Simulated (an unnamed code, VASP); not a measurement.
## Te2Mo in VASP and in the unnamed code

```
Te Mo
1.0
     3.51820    0.00000    0.00000
    -1.75910    3.04685    0.00000
     0.00000    0.00000   13.97360
Te Mo
4 2
Direct
  0.66667 0.33333 0.37900
  0.33333 0.66667 0.87900
  0.66667 0.33333 0.12100
  0.33333 0.66667 0.62100
  0.66667 0.33333 0.75000
  0.33333 0.66667 0.25000
```

Alike in both runs: task relaxation of cell and atoms; functional r2SCAN; dispersion D4; k mesh 9 × 9 × 2; occupations fermi-dirac, width 0.05 eV; no spin polarisation.

|  | VASP | unnamed code |
| --- | --- | --- |
| version | VASP 6.6.1 | unnamed code |
| potentials or method | VASP PAW PBE potentials, release 64 (Te, Mo_sv) | unnamed-code PAW |
| plane-wave cutoff (eV) | 600 | 500 |
| valence electrons in the cell | 52 | 92 |

The unnamed code gave:

| Item | Value |
| --- | --- |
| gap on the k mesh at the Fermi level, each at its own relaxed structure (eV) | 0.98 |
| relaxed volume (Å³/atom) | 25.87 |
| relaxed length of the cell vector where the two differ most in proportion (Å) | 14.254 |

Question: What did VASP give for the same quantities?

Answer: gap on the k mesh at the Fermi level, each at its own relaxed structure (eV): 0.98; relaxed volume (Å³/atom): 25.91; relaxed length of the cell vector where the two differ most in proportion (Å): 14.267.

VASP's potentials were made for PBE, not for r2SCAN. VASP's potentials hold 52 valence electrons a cell and the unnamed code's 92, so a difference there can come from the potentials and not from the codes.

Neither program's run includes spin-orbit coupling. Noted on the unnamed code's run: odd divisions of the mesh miss points on the zone boundary, where band edges often lie, so the gap on the mesh can be too wide; the plane-wave basis is chosen anew once the cell has moved, so the energies of steps on either side of that aren't comparable.

How long it took:

- unnamed code: 58 s of wall time on 2 threads of an Intel Xeon 6975P-C (Granite Rapids), started by `dft run input.yaml --threads 2 --pin off --max-ram 5632MiB --backend cpu --events-out ev --progress --plain --runs-dir out`.

Each time is that of a single run on a shared host, so it is rough. The unnamed code's time covers its whole relaxation, of 6 steps. The unnamed code was a development build.
